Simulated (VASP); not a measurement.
# TaAs3 (P3m1) in VASP: single point with PBE

Aim: the single point of TaAs3 with PBE.

All numbers are computed with VASP 6.6.1; they aren't measurements. Logs are shortened: lines on timing, memory, paths and dates and some standing lists are left out, and cuts for length are marked.

### Step 1. The cell of the first run

It takes space group P3m1 (No. 156, trigonal). The conventional cell has a = 4.323 Å, b = 4.323 Å, c = 5.507 Å, α = 90.00°, β = 90.00°, γ = 120.00°. Ta (site symmetry 3m) has 9 As at 2.77 to 2.95 Å within 3.6 Å. Within 3.8 Å of As (site symmetry 3m) lie 8 As at 2.75 to 3.78 Å and 3 Ta at 2.77 Å. As (site symmetry 3m) has 3 As at 2.50 Å and 3 Ta at 2.90 Å within 3.3 Å. As (site symmetry 3m) has 5 As at 2.50 to 2.76 Å and 3 Ta at 2.95 Å within 3.3 Å.

The cell was generated, and may not be a known phase.

### Step 2. Single point, PBE

INCAR reads:

```
SYSTEM = TaAs3
PREC = Accurate
ENCUT = 500
EDIFF = 1E-6
ISMEAR = 0
SIGMA = 0.2
LREAL = .False.
LASPH = .True.
NELM = 120
ALGO = Normal
ISIF = 2
LWAVE = .False.
LCHARG = .False.
GGA = PE
NBANDS = 21
GGA_COMPAT = .False.
```

KPOINTS reads:

```
Automatic mesh
0
Gamma
  5 5 4
  0 0 0
```

POSCAR reads:

```
TaAs3
1.0
    4.3233458616      0.0000000000      0.0000000000
   -2.1616729308      3.7441273455      0.0000000000
    0.0000000000      0.0000000000      5.5067412782
Ta As
1 3
Direct
    0.6666666667      0.3333333333      0.8992067706
    0.3333333333      0.6666666667      0.1167000580
    0.0000000000      0.0000000000      0.6324323902
    0.3333333333      0.6666666667      0.6152084612
```

Potentials or basis: VASP PAW PBE potentials, release 64 (Ta_pv, As).

Command:

```console
$ cat potpaw_PBE.64/Ta_pv/POTCAR potpaw_PBE.64/As/POTCAR > POTCAR
$ mpirun -np 1 vasp_std > vasp.out
```

OUTCAR:

```text
SYSTEM = TaAs3
   PREC = Accurate
   ENCUT = 500
   EDIFF = 1E-6
   ISMEAR = 0
   LREAL = .False.
   LASPH = .True.
   NELM = 120
   ISIF = 2
   GGA = PE

 ion  position               nearest neighbor table
   1  0.667  0.333  0.899-   2 2.77   2 2.77   2 2.77   3 2.90   3 2.90   3 2.90   4 2.95   4 2.95
                             4 2.95
   2  0.333  0.667  0.117-   4 2.75   4 2.76   1 2.77   1 2.77   1 2.77
   3  0.000  0.000  0.632-   4 2.50   4 2.50   4 2.50   1 2.90   1 2.90   1 2.90
   4  0.333  0.667  0.615-   3 2.50   3 2.50   3 2.50   2 2.75   2 2.76   1 2.95   1 2.95   1 2.95

  LATTYP: Found a hexagonal cell.
 ALAT       =     4.3233458616
 C/A-ratio  =     1.2737221251

  Lattice vectors:

 A1 = (   4.3233458616,   0.0000000000,   0.0000000000)
 A2 = (  -2.1616729308,   3.7441273455,   0.0000000000)
 A3 = (   0.0000000000,   0.0000000000,   5.5067412782)

Analysis of symmetry for initial positions (statically):
=====================================================================
 Subroutine PRICEL returns:
 Original cell was already a primitive cell.

 Routine SETGRP: Setting up the symmetry group for a
 hexagonal supercell.

 Subroutine GETGRP returns: Found  6 space group operations
 (whereof  6 operations were pure point group operations)
 out of a pool of 24 trial point group operations.

The static configuration has the point symmetry C_3v.

Analysis of symmetry for dynamics (positions and initial velocities):
=====================================================================
 Subroutine PRICEL returns:
 Original cell was already a primitive cell.

 Routine SETGRP: Setting up the symmetry group for a
 hexagonal supercell.

 Subroutine GETGRP returns: Found  6 space group operations
 (whereof  6 operations were pure point group operations)
 out of a pool of 24 trial point group operations.

The dynamic configuration has the point symmetry C_3v.

 Subroutine INISYM returns: Found  6 space group operations
 (whereof  6 operations are pure point group operations),
 and found     1 'primitive' translations

----------------------------------------------------------------------------------------

                                     Primitive cell

  volume of cell :      89.1385

  direct lattice vectors                    reciprocal lattice vectors
     4.323345862  0.000000000  0.000000000     0.231302337  0.133542466  0.000000000
    -2.161672931  3.744127345  0.000000000     0.000000000  0.267084933  0.000000000
     0.000000000  0.000000000  5.506741278     0.000000000  0.000000000  0.181595602

  length of vectors
     4.323345862  4.323345862  5.506741278     0.267084933  0.267084933  0.181595602

  position of ions in fractional coordinates (direct lattice)
     0.666666667  0.333333333  0.899206771
     0.333333333  0.666666667  0.116700058
     0.000000000  0.000000000  0.632432390
     0.333333333  0.666666667  0.615208461

  ion indices of the primitive-cell ions
   primitive index   ion index
                 1           1
                 2           2
                 3           3
                 4           4

----------------------------------------------------------------------------------------

 KPOINTS: Automatic mesh

Automatic generation of k-mesh.
 Grid dimensions read from file:
 generate k-points for:    5    5    4

 Generating k-lattice:

  Cartesian coordinates                     Fractional coordinates (reciprocal lattice)
     0.046260467  0.026708493  0.000000000     0.200000000  0.000000000  0.000000000
     0.000000000  0.053416987  0.000000000     0.000000000  0.200000000  0.000000000
     0.000000000  0.000000000  0.045398901     0.000000000  0.000000000  0.250000000

  Length of vectors
     0.053416987  0.053416987  0.045398901

  Shift w.r.t. Gamma in fractional coordinates (k-lattice)
     0.000000000  0.000000000  0.000000000

 Subroutine IBZKPT returns following result:
 ===========================================

 Found     17 irreducible k-points:

 Following reciprocal coordinates:
            Coordinates               Weight
  0.000000  0.000000  0.000000      1.000000
  0.200000  0.000000  0.000000      6.000000
  0.400000  0.000000  0.000000      6.000000
  0.200000  0.200000  0.000000      6.000000
  0.400000  0.200000  0.000000      6.000000
  0.000000  0.000000  0.250000      2.000000
[... 9 lines left out ...]
  0.200000  0.200000  0.500000      6.000000
  0.400000  0.200000  0.500000      6.000000
   k-points           NKPTS =     17   k-points in BZ     NKDIM =     17   number of bands    NBANDS=     21
   number of dos      NEDOS =    301   number of ions     NIONS =      4
   total plane-waves  NPLWV =  40960
   dimension x,y,z NGX =    32 NGY =   32 NGZ =   40
   dimension x,y,z NGXF=    64 NGYF=   64 NGZF=   80
   ions per type =               1   3
   NGX,Y,Z   is equivalent  to a cutoff of  12.30, 12.30, 12.08 a.u.
   NGXF,Y,Z  is equivalent  to a cutoff of  24.61, 24.61, 24.15 a.u.
 SYSTEM =  TaAs3
   PREC   = accura    normal or accurate (medium, high low for compatibility)
   ISTART =      0    job   : 0-new  1-cont  2-samecut
   ICHARG =      2    charge: 1-file 2-atom 10-const
   ISPIN  =      1    spin polarized calculation?
   LNONCOLLINEAR =      F non collinear calculations
   LSORBIT =      F    spin-orbit coupling
   LASPH  =      T    aspherical Exc in radial PAW
   ENCUT  =  500.0 eV  36.75 Ry    6.06 a.u.   7.88  7.88 10.04*2*pi/ulx,y,z
   NELM   =    120;   NELMIN=  2; NELMDL= -5     # of ELM steps
   EDIFF  = 0.1E-05   stopping-criterion for ELM
   LREAL  =      F    real-space projection
   EDIFFG = 0.1E-04   stopping-criterion for IOM
   NSW    =      0    number of steps for IOM
   IBRION =     -1    ionic relax: 0-MD 1-quasi-New 2-CG
   NFREE  =      0    steps in history (QN), initial steepest desc. (CG)
   ISIF   =      2    stress and relaxation
   ISYM   =      2    0-nonsym 1-usesym 2-fastsym
   POTIM  = 0.5000    time-step for ionic-motion
   TEBEG  =    0.0;   TEEND  =   0.0 temperature during run
   PSTRESS=    0.0 pullay stress
   NELECT =      26.0000    total number of electrons
   NUPDOWN=      -1.0000    fix difference up-down
   EMIN   =  10.00;   EMAX   =-10.00  energy-range for DOS
   EFERMI =   0.00;   METHOD = LEGACY
   ISMEAR =     0;   SIGMA  =   0.20  broadening in eV -4-tet -1-fermi 0-gaus
   EFERMI_NEDOS =   21; number of points for ismear=-14 and -15
   IALGO  =     38    algorithm
   IMIX   =      4    mixing-type and parameters
     AMIX     =   0.40;   BMIX     =  1.00
     AMIX_MAG =   1.60;   BMIX_MAG =  1.00
  volume/ion in A,a.u.               =      22.28       150.38
  Fermi-wavevector in a.u.,A,eV,Ry     =   1.085703  2.051680 16.037868  1.178750
  Thomas-Fermi vector in A             =   2.221822
   LORBIT       =      0    0 simple, 1 ext, 2 COOP (PROOUT), +10 PAW based schemes
   GGA     = PE    functional components
   LHFCALC =     F    Hartree Fock is set to
   AEXX    =    0.0000 exact exchange contribution
   IVDW    =     0    specifies the selected vdW correction
   LEPSILON=     F    determine dielectric tensor
   LRPA    =     F    only Hartree local field effects (RPA)
 non-spin polarized calculation
 Gauss-broadening in eV      SIGMA  =   0.20
  energy-cutoff  :      500.00
  volume of cell :       89.14
 maximum number of plane-waves:      2288
 NGX is ok and might be reduce to    32
   NGX = 15   NGY = 15   NGZ = 21

 number of electron      26.0000000 magnetization

 Free energy of the ion-electron system (eV)
  ---------------------------------------------------
  ext. energy  EPLUGINS =         0.00000000
  ---------------------------------------------------
  free energy    TOTEN  =       -24.19178278 eV

  energy without entropy =      -24.13789194  energy(sigma->0) =      -24.16483736

 E-fermi :   4.7414     XC(G=0): -10.0991

 val. band max:        4.7095741758   @ k =   0.2000   0.0000   0.5000
 cond. band min:       4.7455829939   @ k =   0.4000   0.2000   0.0000
 fundamental gap:      0.0360088181
 Fermi energy:         4.7413811493

 k-point     1 :       0.0000    0.0000    0.0000
  band No.  band energies     occupation
      1     -30.7388      2.00000
      2     -30.6597      2.00000
      3     -30.6597      2.00000
      4      -9.8609      2.00000
      5      -5.5066      2.00000
      6      -2.0229      2.00000
[... 13 lines left out ...]
     20       8.8375      0.00000
     21      10.2502      0.00000

 k-point     2 :       0.2000    0.0000    0.0000
  band No.  band energies     occupation
      1     -30.7377      2.00000
      2     -30.6660      2.00000
      3     -30.6611      2.00000
      4      -9.4999      2.00000
      5      -5.5680      2.00000
      6      -3.5038      2.00000
[... 13 lines left out ...]
     20       9.7406      0.00000
     21      10.2722      0.00000

 k-point     3 :       0.4000    0.0000    0.0000
  band No.  band energies     occupation
      1     -30.7361      2.00000
      2     -30.6762      2.00000
      3     -30.6635      2.00000
      4      -8.5872      2.00000
      5      -6.3500      2.00000
      6      -4.5412      2.00000
[... 13 lines left out ...]
     20      10.1508      0.00000
     21      10.6123      0.00000

 k-point     4 :       0.2000    0.2000    0.0000
  band No.  band energies     occupation
      1     -30.7364      2.00000
      2     -30.6726      2.00000
      3     -30.6647      2.00000
      4      -8.8426      2.00000
      5      -5.9937      2.00000
      6      -4.4412      2.00000
[... 13 lines left out ...]
     20      10.2013      0.00000
     21      10.6467      0.00000

 k-point     5 :       0.4000    0.2000    0.0000
  band No.  band energies     occupation
      1     -30.7356      2.00000
      2     -30.6758      2.00000
      3     -30.6677      2.00000
      4      -8.0954      2.00000
      5      -6.7754      2.00000
      6      -4.6712      2.00000
[... 13 lines left out ...]
     20      10.5318      0.00000
     21      10.7084      0.00000

 k-point     6 :       0.0000    0.0000    0.2500
  band No.  band energies     occupation
      1     -30.7389      2.00000
      2     -30.6597      2.00000
      3     -30.6597      2.00000
      4      -9.7453      2.00000
      5      -6.0657      2.00000
      6      -2.0614      2.00000
[... 13 lines left out ...]
     20       9.0651      0.00000
     21       9.3511      0.00000

 k-point     7 :       0.2000    0.0000    0.2500
  band No.  band energies     occupation
      1     -30.7378      2.00000
      2     -30.6660      2.00000
      3     -30.6611      2.00000
      4      -9.3863      2.00000
      5      -5.9603      2.00000
      6      -3.7890      2.00000
[... 13 lines left out ...]
     20       9.6517      0.00000
     21       9.8274      0.00000
[... 123 lines left out ...]
      1     -30.7390      2.00000
      2     -30.6597      2.00000
      3     -30.6597      2.00000
      4      -9.6106      2.00000
      5      -6.5374      2.00000
      6      -2.0523      2.00000
[... 13 lines left out ...]
     20       9.1362      0.00000
     21       9.8678      0.00000

 k-point    14 :       0.2000    0.0000    0.5000
  band No.  band energies     occupation
      1     -30.7379      2.00000
      2     -30.6660      2.00000
      3     -30.6611      2.00000
      4      -9.2501      2.00000
      5      -6.3781      2.00000
      6      -3.8535      2.00000
[... 13 lines left out ...]
     20       9.5949      0.00000
     21      10.1123      0.00000

 k-point    15 :       0.4000    0.0000    0.5000
  band No.  band energies     occupation
      1     -30.7363      2.00000
      2     -30.6761      2.00000
      3     -30.6635      2.00000
      4      -8.3196      2.00000
      5      -6.2126      2.00000
      6      -5.7442      2.00000
[... 13 lines left out ...]
     20       9.9087      0.00000
     21      10.3814      0.00000

 k-point    16 :       0.2000    0.2000    0.5000
  band No.  band energies     occupation
      1     -30.7366      2.00000
      2     -30.6726      2.00000
      3     -30.6646      2.00000
      4      -8.5816      2.00000
      5      -6.1609      2.00000
      6      -5.3675      2.00000
[... 13 lines left out ...]
     20      10.1437      0.00000
     21      10.4540      0.00000

 k-point    17 :       0.4000    0.2000    0.5000
  band No.  band energies     occupation
      1     -30.7357      2.00000
      2     -30.6758      2.00000
      3     -30.6677      2.00000
      4      -7.7495      2.00000
      5      -6.6111      2.00000
      6      -5.9502      2.00000
[... 13 lines left out ...]
     20       9.6482      0.00000
     21      10.5872      0.00000

------------------------ aborting loop because EDIFF is reached ----------------------------------------

  FORCE on cell =-STRESS in cart. coord.  units (eV):
  Direction    XX          YY          ZZ          XY          YZ          ZX
  --------------------------------------------------------------------------------------
  -------------------------------------------------------------------------------------
  Total        0.1854382      0.1854382      0.4391830      0.0000000      0.0000000      0.0000000
  in kB        3.3330706      3.3330706      7.8938860      0.0000000      0.0000000      0.0000000
  external PRESSURE =       4.8533424 kB  Pullay stress =       0.0000000 kB

 VOLUME and BASIS-vectors are now :
 -----------------------------------------------------------------------------
  energy-cutoff  :      500.00
  volume of cell :       89.14
      direct lattice vectors                 reciprocal lattice vectors
     4.323345862  0.000000000  0.000000000     0.231302337  0.133542466  0.000000000
    -2.161672931  3.744127345  0.000000000     0.000000000  0.267084933  0.000000000
     0.000000000  0.000000000  5.506741278     0.000000000  0.000000000  0.181595602

 POSITION                                       TOTAL-FORCE (eV/Angst)
 -----------------------------------------------------------------------------------
      2.16167      1.24804      4.95170         0.000000     -0.000000     -0.018475
     -0.00000      2.49608      0.64264        -0.000000      0.000000     -0.000575
      0.00000      0.00000      3.48264        -0.000000      0.000000      0.037997
     -0.00000      2.49608      3.38779        -0.000000      0.000000     -0.018947
 -----------------------------------------------------------------------------------
    total drift:                               -0.000000      0.000000      0.000355

  FREE ENERGIE OF THE ION-ELECTRON SYSTEM (eV)
  ---------------------------------------------------
  free  energy   TOTEN  =       -24.1917827760 eV

  energy  without entropy=      -24.1378919442  energy(sigma->0) =      -24.16483736
```

It took 23 s on 1 thread of Intel Xeon (Emerald Rapids), shared host; peak memory 0.2 GiB.

What came out:

```yaml
Free_energy: -24.1918 eV
Pressure: 0.5 GPa
Largest_force: 0.038 eV/Å
Band_gap_on_the_k_mesh: zero (bands 13 and 14 overlap by 1.51 eV)
```

Forces in eV/Å, atoms in the order of the input:
```
Ta   0.000  0.000 -0.018
As   0.000  0.000 -0.001
As   0.000  0.000  0.038
As   0.000  0.000 -0.019
```

Stress tensor (GPa, compression positive):
```
0.33 0.00 0.00
0.00 0.33 0.00
0.00 0.00 0.79
```

Caveat: spin-orbit coupling is left out, which moves the levels of the heavy elements.

The gap in the log of VASP goes by the Fermi energy; the results here count the filled bands.